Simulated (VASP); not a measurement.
# FeSi (P2_13) in VASP: further runs

FeSi is run at these levels: r2SCANh, r2SCAN; tasks: single point, relaxation of cell and atoms.

Program: VASP 6.6.1. These are calculated values, not measurements. Logs are shortened: lines on timing, memory, paths and dates and some standing lists are left out, and cuts for length are marked.

### Step 1. The cell of the first run

Symmetry: P2_13, No. 198, cubic system. The conventional cell has a = 4.403 Å, b = 4.403 Å, c = 4.403 Å, α = 90.00°, β = 90.00°, γ = 90.00°. Fe (site symmetry 3) has 7 Si at 2.25 to 2.47 Å and 6 Fe at 2.70 Å within 3.0 Å. Within 3.0 Å of Si (site symmetry 3) lie 7 Fe at 2.25 to 2.47 Å and 6 Si at 2.73 Å.

### Step 2. Single point, r2SCANh

Input file POSCAR:

```
FeSi
1.0
    4.4030518950      0.0000000000      0.0000000000
    0.0000000000      4.4030518950      0.0000000000
    0.0000000000      0.0000000000      4.4030518950
Fe Si
4 4
Direct
    0.8633399905      0.6366600095      0.3633399905
    0.6366600095      0.3633399905      0.8633399905
    0.3633399905      0.8633399905      0.6366600095
    0.1366600095      0.1366600095      0.1366600095
    0.1588681659      0.3411318341      0.6588681659
    0.3411318341      0.6588681659      0.1588681659
    0.6588681659      0.1588681659      0.3411318341
    0.8411318341      0.8411318341      0.8411318341
```

Input file INCAR.step1:

```
SYSTEM = FeSi
PREC = Accurate
ENCUT = 520
EDIFF = 1E-5
ISMEAR = 0
SIGMA = 0.01
LREAL = .False.
LASPH = .True.
NELM = 80
ALGO = Normal
ISIF = 2
LWAVE = .True.
LCHARG = .False.
NBANDS = 34
GGA = PE
KPAR = 2
```

Input file INCAR.step2:

```
SYSTEM = FeSi
PREC = Accurate
ENCUT = 520
EDIFF = 1E-6
ISMEAR = 0
SIGMA = 0.01
LREAL = .False.
LASPH = .True.
NELM = 80
ALGO = Normal
ISIF = 2
LWAVE = .False.
LCHARG = .False.
METAGGA = R2SCAN
LHFCALC = .True.
AEXX = 0.1
LMIXTAU = .True.
PRECFOCK = Fast
NBANDS = 34
ISTART = 1
KPAR = 2
```

Input file KPOINTS:

```
Automatic mesh
0
Gamma
  4 4 4
  0 0 0
```

Potentials or basis: VASP PAW PBE potentials, release 64 (Fe, Si).

Launch:

```bash
cat potpaw_PBE.64/Fe/POTCAR potpaw_PBE.64/Si/POTCAR > POTCAR
cp INCAR.step1 INCAR
mpirun -np 2 vasp_std > vasp.out
cp INCAR.step2 INCAR
mpirun -np 2 vasp_std > vasp.out
```

OUTCAR:

```text
SYSTEM = FeSi
   PREC = Accurate
   ENCUT = 520
   EDIFF = 1E-6
   ISMEAR = 0
   LREAL = .False.
   LASPH = .True.
   NELM = 80
   ISIF = 2
   METAGGA = R2SCAN
   LHFCALC = .True.
   AEXX = 0.1
   PRECFOCK = Fast
   ISTART = 1

 ion  position               nearest neighbor table
   1  0.863  0.637  0.363-   5 2.25   6 2.29   7 2.29   8 2.29   7 2.47   8 2.47   6 2.47   2 2.70
                             2 2.70   3 2.70   4 2.70   3 2.70   4 2.70
   2  0.637  0.363  0.863-   6 2.25   5 2.29   7 2.29   8 2.29   5 2.47   7 2.47   8 2.47   1 2.70
                             1 2.70   3 2.70   3 2.70   4 2.70   4 2.70
   3  0.363  0.863  0.637-   7 2.25   6 2.29   5 2.29   8 2.29   6 2.47   5 2.47   8 2.47   1 2.70
                             4 2.70   2 2.70   2 2.70   1 2.70   4 2.70
   4  0.137  0.137  0.137-   8 2.25   6 2.29   7 2.29   5 2.29   6 2.47   5 2.47   7 2.47   2 2.70
                             3 2.70   1 2.70   3 2.70   1 2.70   2 2.70
   5  0.159  0.341  0.659-   1 2.25   2 2.29   3 2.29   4 2.29   3 2.47   4 2.47   2 2.47   7 2.73
                             7 2.73   6 2.73   8 2.73   8 2.73   6 2.73
   6  0.341  0.659  0.159-   2 2.25   1 2.29   3 2.29   4 2.29   1 2.47   3 2.47   4 2.47   8 2.73
                             8 2.73   5 2.73   5 2.73   7 2.73   7 2.73
   7  0.659  0.159  0.341-   3 2.25   2 2.29   1 2.29   4 2.29   2 2.47   1 2.47   4 2.47   5 2.73
                             5 2.73   6 2.73   6 2.73   8 2.73   8 2.73
   8  0.841  0.841  0.841-   4 2.25   2 2.29   3 2.29   1 2.29   2 2.47   1 2.47   3 2.47   6 2.73
                             6 2.73   7 2.73   7 2.73   5 2.73   5 2.73

  LATTYP: Found a simple cubic cell.
 ALAT       =     4.4030518950

  Lattice vectors:

 A1 = (   4.4030518950,   0.0000000000,   0.0000000000)
 A2 = (   0.0000000000,   4.4030518950,   0.0000000000)
 A3 = (   0.0000000000,   0.0000000000,   4.4030518950)

Analysis of symmetry for initial positions (statically):
=====================================================================
 Subroutine PRICEL returns:
 Original cell was already a primitive cell.

 Routine SETGRP: Setting up the symmetry group for a
 simple cubic supercell.

 Subroutine GETGRP returns: Found 12 space group operations
 (whereof  3 operations were pure point group operations)
 out of a pool of 48 trial point group operations.

The static configuration has the point symmetry C_3 .
 The point group associated with its full space group is T   .

Analysis of symmetry for dynamics (positions and initial velocities):
=====================================================================
 Subroutine PRICEL returns:
 Original cell was already a primitive cell.

 Routine SETGRP: Setting up the symmetry group for a
 simple cubic supercell.

 Subroutine GETGRP returns: Found 12 space group operations
 (whereof  3 operations were pure point group operations)
 out of a pool of 48 trial point group operations.

The dynamic configuration has the point symmetry C_3 .
 The point group associated with its full space group is T   .

 Subroutine INISYM returns: Found 12 space group operations
 (whereof  3 operations are pure point group operations),
 and found     1 'primitive' translations

----------------------------------------------------------------------------------------

                                     Primitive cell

  volume of cell :      85.3614

  direct lattice vectors                    reciprocal lattice vectors
     4.403051895  0.000000000  0.000000000     0.227115197  0.000000000  0.000000000
     0.000000000  4.403051895  0.000000000     0.000000000  0.227115197  0.000000000
     0.000000000  0.000000000  4.403051895     0.000000000  0.000000000  0.227115197

  length of vectors
     4.403051895  4.403051895  4.403051895     0.227115197  0.227115197  0.227115197

  position of ions in fractional coordinates (direct lattice)
     0.863339991  0.636660009  0.363339991
     0.636660009  0.363339991  0.863339991
     0.363339991  0.863339991  0.636660009
     0.136660009  0.136660009  0.136660009
     0.158868166  0.341131834  0.658868166
     0.341131834  0.658868166  0.158868166
     0.658868166  0.158868166  0.341131834
     0.841131834  0.841131834  0.841131834

  ion indices of the primitive-cell ions
   primitive index   ion index
                 1           1
                 2           2
                 3           3
                 4           4
                 5           5
                 6           6
                 7           7
                 8           8

----------------------------------------------------------------------------------------

 KPOINTS: Automatic mesh

Automatic generation of k-mesh.
 Grid dimensions read from file:
 generate k-points for:    4    4    4

 Generating k-lattice:

  Cartesian coordinates                     Fractional coordinates (reciprocal lattice)
     0.056778799  0.000000000  0.000000000     0.250000000  0.000000000  0.000000000
     0.000000000  0.056778799  0.000000000     0.000000000  0.250000000  0.000000000
     0.000000000  0.000000000  0.056778799     0.000000000  0.000000000  0.250000000

  Length of vectors
     0.056778799  0.056778799  0.056778799

  Shift w.r.t. Gamma in fractional coordinates (k-lattice)
     0.000000000  0.000000000  0.000000000

 Subroutine IBZKPT returns following result:
 ===========================================

 Found     11 irreducible k-points:

 Following reciprocal coordinates:
            Coordinates               Weight
  0.000000  0.000000  0.000000      1.000000
  0.250000  0.000000  0.000000      6.000000
  0.500000  0.000000  0.000000      3.000000
  0.250000  0.250000  0.000000     12.000000
  0.500000  0.250000  0.000000      6.000000
 -0.250000  0.500000  0.000000      6.000000
  0.500000  0.500000  0.000000      3.000000
  0.250000  0.250000  0.250000      8.000000
  0.500000  0.250000  0.250000     12.000000
  0.500000  0.500000  0.250000      6.000000
  0.500000  0.500000  0.500000      1.000000
   k-points           NKPTS =     11   k-points in BZ     NKDIM =     64   number of bands    NBANDS=     34
   number of dos      NEDOS =    301   number of ions     NIONS =      8
   total plane-waves  NPLWV =  46656
   dimension x,y,z NGX =    36 NGY =   36 NGZ =   36
   dimension x,y,z NGXF=    72 NGYF=   72 NGZF=   72
   ions per type =               4   4
   NGX,Y,Z   is equivalent  to a cutoff of  13.59, 13.59, 13.59 a.u.
   NGXF,Y,Z  is equivalent  to a cutoff of  27.19, 27.19, 27.19 a.u.
 SYSTEM =  FeSi
   PREC   = accura    normal or accurate (medium, high low for compatibility)
   ISTART =      1    job   : 0-new  1-cont  2-samecut
   ICHARG =      0    charge: 1-file 2-atom 10-const
   ISPIN  =      1    spin polarized calculation?
   LNONCOLLINEAR =      F non collinear calculations
   LSORBIT =      F    spin-orbit coupling
   LASPH  =      T    aspherical Exc in radial PAW
   ENCUT  =  520.0 eV  38.22 Ry    6.18 a.u.   8.19  8.19  8.19*2*pi/ulx,y,z
   NELM   =     80;   NELMIN=  2; NELMDL=  0     # of ELM steps
   EDIFF  = 0.1E-05   stopping-criterion for ELM
   LREAL  =      F    real-space projection
   EDIFFG = 0.1E-04   stopping-criterion for IOM
   NSW    =      0    number of steps for IOM
   IBRION =     -1    ionic relax: 0-MD 1-quasi-New 2-CG
   NFREE  =      0    steps in history (QN), initial steepest desc. (CG)
   ISIF   =      2    stress and relaxation
   ISYM   =      3    0-nonsym 1-usesym 2-fastsym
   POTIM  = 0.5000    time-step for ionic-motion
   TEBEG  =    0.0;   TEEND  =   0.0 temperature during run
   PSTRESS=    0.0 pullay stress
   NELECT =      48.0000    total number of electrons
   NUPDOWN=      -1.0000    fix difference up-down
   EMIN   =  10.00;   EMAX   =-10.00  energy-range for DOS
   EFERMI =   0.00;   METHOD = LEGACY
   ISMEAR =     0;   SIGMA  =   0.01  broadening in eV -4-tet -1-fermi 0-gaus
   EFERMI_NEDOS =   21; number of points for ismear=-14 and -15
   IALGO  =     38    algorithm
   IMIX   =      1    mixing-type and parameters
     AMIX     =   0.40;   BMIX     =  1.00
     AMIX_MAG =   1.60;   BMIX_MAG =  1.00
  volume/ion in A,a.u.               =      10.67        72.01
  Fermi-wavevector in a.u.,A,eV,Ry     =   1.351247  2.553487 24.842452  1.825869
  Thomas-Fermi vector in A             =   2.478685
   LORBIT       =      0    0 simple, 1 ext, 2 COOP (PROOUT), +10 PAW based schemes
   METAGGA = R2SCAN    functional components
   LHFCALC =     T    Hartree Fock is set to
   PRECFOCK=fast      Normal, Fast or Accurate (Low or Medium for compatibility)
   ENCUT4O =  -1.0   cutoff for four orbital integrals eV
   NKREDX  =     1    reduce k-point grid by
   NKREDY  =     1    reduce k-point grid by
   NKREDZ  =     1    reduce k-point grid by
   AEXX    =    0.1000 exact exchange contribution
   HFSCREEN=    0.0000 screening length (either q_TF or 0.3 A-1)
   HFSCREENC=   0.0000 screening length for correlation (either q_TF or 0.3 A-1)
   ENCUTFOCK=  -1.0 apply spherical cutoff to Coloumb kernel
   IVDW    =     0    specifies the selected vdW correction
   LEPSILON=     F    determine dielectric tensor
   LRPA    =     F    only Hartree local field effects (RPA)
 non-spin polarized calculation
 Gauss-broadening in eV      SIGMA  =   0.01
  energy-cutoff  :      520.00
  volume of cell :       85.36
 maximum number of plane-waves:      2325
 NGX is ok and might be reduce to    36

 number of electron      48.0000004 magnetization

 Free energy of the ion-electron system (eV)
  ---------------------------------------------------
  ext. energy  EPLUGINS =         0.00000000
  ---------------------------------------------------
  free energy    TOTEN  =       -98.98960368 eV

  energy without entropy =      -98.98960368  energy(sigma->0) =      -98.98960368

 E-fermi :   9.6122     XC(G=0): -12.7088

 val. band max:        9.5663630358   @ k =   0.2500   0.0000   0.0000
 cond. band min:      10.7031803704   @ k =   0.2500   0.2500   0.0000
 fundamental gap:      1.1368173345
 Fermi energy:         9.6121966677

 k-point     1 :       0.0000    0.0000    0.0000
  band No.  band energies     occupation
      1      -4.9866      2.00000
      2       0.9534      2.00000
      3       0.9534      2.00000
      4       0.9534      2.00000
      5       4.0405      2.00000
      6       4.0405      2.00000
[... 26 lines left out ...]
     33      14.9670      0.00000
     34      14.9670      0.00000

 k-point     2 :       0.2500    0.0000    0.0000
  band No.  band energies     occupation
      1      -4.4729      2.00000
      2      -0.9185      2.00000
      3       1.2409      2.00000
      4       2.1192      2.00000
      5       3.1328      2.00000
      6       4.2964      2.00000
[... 26 lines left out ...]
     33      15.3969      0.00000
     34      15.5200      0.00000

 k-point     3 :       0.5000    0.0000    0.0000
  band No.  band energies     occupation
      1      -3.0102      2.00000
      2      -3.0102      2.00000
      3       1.9997      2.00000
      4       1.9997      2.00000
      5       3.6032      2.00000
      6       3.6032      2.00000
[... 26 lines left out ...]
     33      15.9047      0.00000
     34      15.9047      0.00000
[... 223 lines left out ...]
 k-point    10 :       0.5000    0.5000    0.2500
  band No.  band energies     occupation
      1      -1.2848      2.00000
      2      -1.2848      2.00000
      3      -0.2147      2.00000
      4      -0.2147      2.00000
      5       2.7608      2.00000
      6       2.7608      2.00000
[... 26 lines left out ...]
     33      17.0067      0.00000
     34      17.0067      0.00000

 k-point    11 :       0.5000    0.5000    0.5000
  band No.  band energies     occupation
      1      -0.3580      2.00000
      2      -0.3580      2.00000
      3      -0.3580      2.00000
      4      -0.3580      2.00000
      5       2.4637      2.00000
      6       2.4637      2.00000
[... 26 lines left out ...]
     33      17.0576      0.00000
     34      17.0576      0.00000

------------------------ aborting loop because EDIFF is reached ----------------------------------------

  FORCE on cell =-STRESS in cart. coord.  units (eV):
  Direction    XX          YY          ZZ          XY          YZ          ZX
  --------------------------------------------------------------------------------------
  -------------------------------------------------------------------------------------
  Total       -1.7814746     -1.7814746     -1.7814746     -0.0000000      0.0000000      0.0000000
  in kB      -33.4371153    -33.4371153    -33.4371153     -0.0000000      0.0000000      0.0000000
  external PRESSURE =     -33.4371153 kB  Pullay stress =       0.0000000 kB

 VOLUME and BASIS-vectors are now :
 -----------------------------------------------------------------------------
  energy-cutoff  :      520.00
  volume of cell :       85.36
      direct lattice vectors                 reciprocal lattice vectors
     4.403051895  0.000000000  0.000000000     0.227115197  0.000000000  0.000000000
     0.000000000  4.403051895  0.000000000     0.000000000  0.227115197  0.000000000
     0.000000000  0.000000000  4.403051895     0.000000000  0.000000000  0.227115197

 POSITION                                       TOTAL-FORCE (eV/Angst)
 -----------------------------------------------------------------------------------
      3.80133      2.80325      1.59980         0.018527     -0.018527      0.018527
      2.80325      1.59980      3.80133        -0.018527      0.018527      0.018527
      1.59980      3.80133      2.80325         0.018527      0.018527     -0.018527
      0.60172      0.60172      0.60172        -0.018527     -0.018527     -0.018527
      0.69950      1.50202      2.90103         0.008405     -0.008405      0.008405
      1.50202      2.90103      0.69950        -0.008405      0.008405      0.008405
      2.90103      0.69950      1.50202         0.008405      0.008405     -0.008405
      3.70355      3.70355      3.70355        -0.008405     -0.008405     -0.008405
 -----------------------------------------------------------------------------------
    total drift:                               -0.000005     -0.000004     -0.000001

  FREE ENERGIE OF THE ION-ELECTRON SYSTEM (eV)
  ---------------------------------------------------
  free  energy   TOTEN  =       -98.9896036781 eV

  energy  without entropy=      -98.9896036781  energy(sigma->0) =      -98.98960368
```

It took 48 min on 2 MPI ranks of Intel Xeon Platinum 8259CL at 2.50GHz (Skylake/Cascade Lake), shared host; peak memory 0.24 GiB.

Results:

```
Free energy            : -98.9896 eV
Pressure               : -3.3 GPa
Largest force          : 0.032 eV/Å
Band gap on the k mesh : 1.14 eV (least direct gap 1.21 eV)
```

Forces on the atoms (eV/Å):
```
Fe   0.019 -0.019  0.019
Fe  -0.019  0.019  0.019
Fe   0.019  0.019 -0.019
Fe  -0.019 -0.019 -0.019
Si   0.008 -0.008  0.008
Si  -0.008  0.008  0.008
Si   0.008  0.008 -0.008
Si  -0.008 -0.008 -0.008
```

Levels at points of the mesh, in eV from the valence-band top:
| k point | band 20 | band 21 | band 22 | band 23 | band 24 | band 25 | band 26 | band 27 | band 28 | band 29 |
| --- | --- | --- | --- | --- | --- | --- | --- | --- | --- | --- |
| (0.00, 0.00, 0.00) | -0.47 | -0.47 | -0.47 | -0.26 | -0.26 | 1.62 | 1.62 | 1.62 | 4.08 | 4.08 |
| (0.50, 0.00, 0.00) | -1.51 | -0.64 | -0.64 | -0.13 | -0.13 | 1.20 | 1.20 | 2.72 | 2.72 | 3.28 |
| (0.50, 0.50, 0.00) | -1.35 | -1.14 | -1.14 | -0.56 | -0.56 | 1.60 | 1.60 | 2.35 | 2.35 | 3.77 |
| (0.50, 0.50, 0.50) | -0.95 | -0.82 | -0.82 | -0.82 | -0.82 | 1.57 | 1.57 | 1.57 | 1.57 | 7.11 |

Caveat: the cell stands under tension; the PAW data sets were made with another functional, which shifts forces and pressure a little. Spin polarisation is off, so any magnetic state and its effect on volume and gap are missing.

[end of part 1 of 2]
